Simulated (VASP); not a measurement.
# Sr4TmSi (P6/mmm) in VASP: relaxation of cell and atoms with PBE

Aim: the relaxation of cell and atoms of Sr4TmSi with PBE.

Program: VASP 6.6.1. These are calculated values, not measurements. Logs are shortened: lines on timing, memory, paths and dates and some standing lists are left out, and cuts for length are marked.

**1. The cell of the first run**

It takes space group P6/mmm (No. 191, hexagonal). The conventional cell has a = 5.916 Å, b = 5.916 Å, c = 6.988 Å, α = 90.00°, β = 90.00°, γ = 120.00°. Sr (site symmetry 3m) has 5 Sr at 3.42 to 3.56 Å and 3 Si at 3.82 Å and 3 Tm at 3.85 Å within 4.5 Å. Within 4.6 Å of Tm (site symmetry 6/mmm) lie 2 Si at 3.49 Å and 12 Sr at 3.85 Å. Within 4.6 Å of Si (site symmetry 6/mmm) lie 2 Tm at 3.49 Å and 12 Sr at 3.82 Å.

The cell was generated, and may not be a known phase.

**2. Relaxation of cell and atoms, PBE**

Input file INCAR:

```
  PREC = Accurate
  ENCUT = 500
  EDIFF = 1E-7
  ISMEAR = 0
  SIGMA = 0.1
  LREAL = False
  LASPH = True
  NELM = 200
  ALGO = Normal
  ISIF = 3
  LWAVE = False
  LCHARG = False
  GGA = PE
  IBRION = 2
  NSW = 100
  EDIFFG = -0.01
  GGA_COMPAT = False
  NELMIN = 4
  LMAXMIX = 6
```

Input file KPOINTS:

```
regular mesh
0
Gamma
  6 6 6
```

Input file POSCAR:

```
Sr4TmSi
1.0
    5.9158142592      0.0000000000      0.0000000000
   -2.9579071296      5.1232454325      0.0000000000
    0.0000000000      0.0000000000      6.9877309181
Sr Tm Si
4 1 1
Direct
    0.3333333333      0.6666666667      0.2455828738
    0.3333333333      0.6666666667      0.7544171262
    0.6666666667      0.3333333333      0.7544171262
    0.6666666667      0.3333333333      0.2455828738
    0.0000000000      0.0000000000      0.5000000000
    0.0000000000      0.0000000000      0.0000000000
```

Potentials or basis: VASP PAW PBE potentials, release 64 (Sr_sv, Tm_3, Si), 4f in core.

Launch:

```
cat potpaw_PBE.64/Sr_sv/POTCAR potpaw_PBE.64/Tm_3/POTCAR potpaw_PBE.64/Si/POTCAR > POTCAR
mpirun -np 1 vasp_std > vasp.out
```

OUTCAR:

```text
PREC = Accurate
   ENCUT = 500
   EDIFF = 1E-7
   ISMEAR = 0
   LREAL = False
   LASPH = True
   NELM = 200
   ISIF = 3
   GGA = PE
   IBRION = 2
   NSW = 100
   EDIFFG = -0.01
   NELMIN = 4

 ion  position               nearest neighbor table
   1  0.333  0.667  0.246-   4 3.42   4 3.42   4 3.42   2 3.43   2 3.56   6 3.82   6 3.82   6 3.82
                             5 3.85   5 3.85   5 3.85   3 4.84   3 4.84   3 4.84   3 4.93   3 4.93
   2  0.333  0.667  0.754-   3 3.42   3 3.42   3 3.42   1 3.43   1 3.56   6 3.82   6 3.82   6 3.82
                             5 3.85   5 3.85   5 3.85   4 4.84   4 4.84   4 4.84   4 4.93   4 4.93
   3  0.667  0.333  0.754-   2 3.42   2 3.42   2 3.42   4 3.43   4 3.56   6 3.82   6 3.82   6 3.82
                             5 3.85   5 3.85   5 3.85   1 4.84   1 4.84   1 4.84   1 4.93   1 4.93
   4  0.667  0.333  0.246-   1 3.42   1 3.42   1 3.42   3 3.43   3 3.56   6 3.82   6 3.82   6 3.82
                             5 3.85   5 3.85   5 3.85   2 4.84   2 4.84   2 4.84   2 4.93   2 4.93
   5  0.000  0.000  0.500-   1 3.85   2 3.85   3 3.85   4 3.85   1 3.85   2 3.85   3 3.85   4 3.85
                             3 3.85   4 3.85   1 3.85   2 3.85
   6  0.000  0.000  0.000-   1 3.82   2 3.82   3 3.82   4 3.82   1 3.82   2 3.82   3 3.82   4 3.82
                             3 3.82   4 3.82   1 3.82   2 3.82

  LATTYP: Found a hexagonal cell.
 ALAT       =     5.9158142592
 C/A-ratio  =     1.1811951173

  Lattice vectors:

 A1 = (   5.9158142592,   0.0000000000,   0.0000000000)
 A2 = (  -2.9579071296,   5.1232454325,   0.0000000000)
 A3 = (   0.0000000000,   0.0000000000,   6.9877309181)

Analysis of symmetry for initial positions (statically):
=====================================================================
 Subroutine PRICEL returns:
 Original cell was already a primitive cell.

 Routine SETGRP: Setting up the symmetry group for a
 hexagonal supercell.

 Subroutine GETGRP returns: Found 24 space group operations
 (whereof 24 operations were pure point group operations)
 out of a pool of 24 trial point group operations.

The static configuration has the point symmetry D_6h.

Analysis of symmetry for dynamics (positions and initial velocities):
=====================================================================
 Subroutine PRICEL returns:
 Original cell was already a primitive cell.

 Routine SETGRP: Setting up the symmetry group for a
 hexagonal supercell.

 Subroutine GETGRP returns: Found 24 space group operations
 (whereof 24 operations were pure point group operations)
 out of a pool of 24 trial point group operations.

The dynamic configuration has the point symmetry D_6h.

 Subroutine INISYM returns: Found 24 space group operations
 (whereof 24 operations are pure point group operations),
 and found     1 'primitive' translations

----------------------------------------------------------------------------------------

                                     Primitive cell

  volume of cell :     211.7853

  direct lattice vectors                    reciprocal lattice vectors
     5.915814259  0.000000000  0.000000000     0.169038438  0.097594388  0.000000000
    -2.957907130  5.123245433  0.000000000     0.000000000  0.195188775  0.000000000
     0.000000000  0.000000000  6.987730918     0.000000000  0.000000000  0.143107972

  length of vectors
     5.915814259  5.915814259  6.987730918     0.195188775  0.195188775  0.143107972

  position of ions in fractional coordinates (direct lattice)
     0.333333333  0.666666667  0.245582874
     0.333333333  0.666666667  0.754417126
     0.666666667  0.333333333  0.754417126
     0.666666667  0.333333333  0.245582874
     0.000000000  0.000000000  0.500000000
     0.000000000  0.000000000  0.000000000

  ion indices of the primitive-cell ions
   primitive index   ion index
                 1           1
                 2           2
                 3           3
                 4           4
                 5           5
                 6           6

----------------------------------------------------------------------------------------

 KPOINTS: regular mesh

Automatic generation of k-mesh.
 Grid dimensions read from file:
 generate k-points for:    6    6    6

 Generating k-lattice:

  Cartesian coordinates                     Fractional coordinates (reciprocal lattice)
     0.028173073  0.016265731  0.000000000     0.166666667  0.000000000  0.000000000
     0.000000000  0.032531463  0.000000000     0.000000000  0.166666667  0.000000000
     0.000000000  0.000000000  0.023851329     0.000000000  0.000000000  0.166666667

  Length of vectors
     0.032531463  0.032531463  0.023851329

  Shift w.r.t. Gamma in fractional coordinates (k-lattice)
     0.000000000  0.000000000  0.000000000

 Subroutine IBZKPT returns following result:
 ===========================================

 Found     28 irreducible k-points:

 Following reciprocal coordinates:
            Coordinates               Weight
  0.000000  0.000000  0.000000      1.000000
  0.166667 -0.000000  0.000000      6.000000
  0.333333  0.000000  0.000000      6.000000
  0.500000  0.000000  0.000000      3.000000
  0.166667  0.166667  0.000000      6.000000
  0.333333  0.166667  0.000000     12.000000
[... 16 lines left out ...]
  0.166667 -0.000000  0.500000      6.000000
  0.333333  0.000000  0.500000      6.000000
 [... further k-points ...]
   k-points           NKPTS =     28   k-points in BZ     NKDIM =     28   number of bands    NBANDS=     31
   number of dos      NEDOS =    301   number of ions     NIONS =      6
   total plane-waves  NPLWV = 124416
   dimension x,y,z NGX =    48 NGY =   48 NGZ =   54
   dimension x,y,z NGXF=    96 NGYF=   96 NGZF=  108
   ions per type =               4   1   1
   NGX,Y,Z   is equivalent  to a cutoff of  13.49, 13.49, 12.85 a.u.
   NGXF,Y,Z  is equivalent  to a cutoff of  26.98, 26.98, 25.69 a.u.
 SYSTEM =  unknown system
   PREC   = accura    normal or accurate (medium, high low for compatibility)
   ISTART =      0    job   : 0-new  1-cont  2-samecut
   ICHARG =      2    charge: 1-file 2-atom 10-const
   ISPIN  =      1    spin polarized calculation?
   LNONCOLLINEAR =      F non collinear calculations
   LSORBIT =      F    spin-orbit coupling
   LASPH  =      T    aspherical Exc in radial PAW
   ENCUT  =  500.0 eV  36.75 Ry    6.06 a.u.  10.79 10.79 12.74*2*pi/ulx,y,z
   NELM   =    200;   NELMIN=  4; NELMDL= -5     # of ELM steps
   EDIFF  = 0.1E-06   stopping-criterion for ELM
   LREAL  =      F    real-space projection
   EDIFFG = -.1E-01   stopping-criterion for IOM
   NSW    =    100    number of steps for IOM
   IBRION =      2    ionic relax: 0-MD 1-quasi-New 2-CG
   NFREE  =      1    steps in history (QN), initial steepest desc. (CG)
   ISIF   =      3    stress and relaxation
   ISYM   =      2    0-nonsym 1-usesym 2-fastsym
   POTIM  = 0.5000    time-step for ionic-motion
   TEBEG  =    0.0;   TEEND  =   0.0 temperature during run
   PSTRESS=    0.0 pullay stress
   NELECT =      53.0000    total number of electrons
   NUPDOWN=      -1.0000    fix difference up-down
   EMIN   =  10.00;   EMAX   =-10.00  energy-range for DOS
   EFERMI =   0.00;   METHOD = LEGACY
   ISMEAR =     0;   SIGMA  =   0.10  broadening in eV -4-tet -1-fermi 0-gaus
   EFERMI_NEDOS =   21; number of points for ismear=-14 and -15
   IALGO  =     38    algorithm
   IMIX   =      4    mixing-type and parameters
     AMIX     =   0.40;   BMIX     =  1.00
     AMIX_MAG =   1.60;   BMIX_MAG =  1.00
  volume/ion in A,a.u.               =      35.30       238.20
  Fermi-wavevector in a.u.,A,eV,Ry     =   1.031656  1.949547 14.480867  1.064314
  Thomas-Fermi vector in A             =   2.165815
   LORBIT       =      0    0 simple, 1 ext, 2 COOP (PROOUT), +10 PAW based schemes
   GGA     = PE    functional components
   LHFCALC =     F    Hartree Fock is set to
   AEXX    =    0.0000 exact exchange contribution
   IVDW    =     0    specifies the selected vdW correction
   LEPSILON=     F    determine dielectric tensor
   LRPA    =     F    only Hartree local field effects (RPA)
 conjugate gradient relaxation of ions
 non-spin polarized calculation
 Gauss-broadening in eV      SIGMA  =   0.10
  energy-cutoff  :      500.00
  volume of cell :      211.79
 maximum number of plane-waves:      5403
 NGX is ok and might be reduce to    48

--------------------------------------- Ionic step        1  -------------------------------------------

 number of electron      53.0000001 magnetization

 Free energy of the ion-electron system (eV)
  ---------------------------------------------------
  ext. energy  EPLUGINS =         0.00000000
  ---------------------------------------------------
  free energy    TOTEN  =       -14.95233210 eV

  energy without entropy =      -14.92616475  energy(sigma->0) =      -14.93924843

------------------------ aborting loop because EDIFF is reached ----------------------------------------

  FORCE on cell =-STRESS in cart. coord.  units (eV):
  Direction    XX          YY          ZZ          XY          YZ          ZX
  --------------------------------------------------------------------------------------
  -------------------------------------------------------------------------------------
  Total        0.4641837      0.4641837     -0.2740781      0.0000000     -0.0000000     -0.0000000
  in kB        3.5115963      3.5115963     -2.0734284      0.0000000     -0.0000000     -0.0000000
  external PRESSURE =       1.6499214 kB  Pullay stress =       0.0000000 kB
[... 145 lines left out ...]
  energy  without entropy=      -14.9304217270  energy(sigma->0) =      -14.94308810

--------------------------------------- Ionic step        5  -------------------------------------------

 number of electron      53.0000002 magnetization

 Free energy of the ion-electron system (eV)
  ---------------------------------------------------
  ext. energy  EPLUGINS =         0.00000000
  ---------------------------------------------------
  free energy    TOTEN  =       -14.95580660 eV

  energy without entropy =      -14.93056111  energy(sigma->0) =      -14.94318386

 E-fermi :   3.0361     XC(G=0):  -8.7041

 val. band max:        3.0229206323   @ k =   0.3333   0.0000   0.3333
 cond. band min:       3.0651157731   @ k =   0.3333   0.0000   0.5000
 fundamental gap:      0.0421951407
 Fermi energy:         3.0360752800

 k-point     1 :       0.0000    0.0000    0.0000
  band No.  band energies     occupation
      1     -33.2191      2.00000
      2     -33.1553      2.00000
      3     -33.1126      2.00000
      4     -33.0524      2.00000
      5     -23.2554      2.00000
      6     -23.1941      2.00000
[... 805 lines left out ...]
     30       3.8399      0.00000
     31       4.0384      0.00000

 [... further k-points ...]

------------------------ aborting loop because EDIFF is reached ----------------------------------------

  FORCE on cell =-STRESS in cart. coord.  units (eV):
  Direction    XX          YY          ZZ          XY          YZ          ZX
  --------------------------------------------------------------------------------------
  -------------------------------------------------------------------------------------
  Total        0.0136729      0.0136729      0.0501520     -0.0000000     -0.0000000     -0.0000000
  in kB        0.1026974      0.1026974      0.3766913     -0.0000000     -0.0000000     -0.0000000
  external PRESSURE =       0.1940287 kB  Pullay stress =       0.0000000 kB
[... 21 lines left out ...]
  FREE ENERGIE OF THE ION-ELECTRON SYSTEM (eV)
  ---------------------------------------------------
  free  energy   TOTEN  =       -14.9558066009 eV

  energy  without entropy=      -14.9305611123  energy(sigma->0) =      -14.94318386

 reached required accuracy - stopping structural energy minimisation
```

It took 18 min on 1 thread of Intel Xeon Platinum 8259CL at 2.50GHz (Skylake/Cascade Lake), shared host; peak memory 0.48 GiB.

Results:

| Quantity | Value |
| --- | --- |
| Free energy | -14.9558 eV |
| Relaxed volume | 35.55 Å³/atom |
| Relaxed cell | a = 5.951 Å, b = 5.951 Å, c = 6.955 Å, α = 90.00°, β = 90.00°, γ = 120.00° |
| Space group after relaxing (to 0.1 Å) | P6/mmm (No. 191) |
| Energy gained by relaxing | 0.6 meV/atom |
| Ionic steps | 5 |
| Pressure after relaxing | 0.0 GPa |
| Largest force after relaxing | 0.005 eV/Å |
| Band gap on the k mesh | zero (an odd number of electrons rules out a gap without spin polarisation) |

Forces in eV/Å, atoms in the order of the input:
```
Sr   0.000  0.000  0.005
Sr   0.000  0.000 -0.005
Sr   0.000  0.000 -0.005
Sr   0.000  0.000  0.005
Tm   0.000  0.000  0.000
Si   0.000  0.000  0.000
```

Step by step:
```csv
step,energy change (eV),largest force (eV/Å),pressure (GPa),volume (Å³)
1,0.0000,0.0082,0.16,211.79
2,-0.0028,0.0185,0.05,212.90
3,-0.0033,0.0246,-0.02,213.59
4,-0.0034,0.0157,0.00,213.46
5,-0.0035,0.0047,0.02,213.31
```

Final structure:
```
Sr Tm Si
1.0
     5.95112    0.00000    0.00000
    -2.97556    5.15382    0.00000
     0.00000    0.00000    6.95480
Sr Tm Si
4 1 1
Direct
  0.33333 0.66667 0.24610
  0.33333 0.66667 0.75390
  0.66667 0.33333 0.75390
  0.66667 0.33333 0.24610
  0.00000 0.00000 0.50000
  0.00000 0.00000 0.00000
```

Caveat: spin-orbit coupling is left out, which moves the levels of the heavy elements; the 4f electrons are frozen in the core, so they carry no moment and show no levels. Spin polarisation is off, so any magnetic state and its effect on volume and gap are missing.

The gap in the log of VASP goes by the Fermi energy; the results here count the filled bands.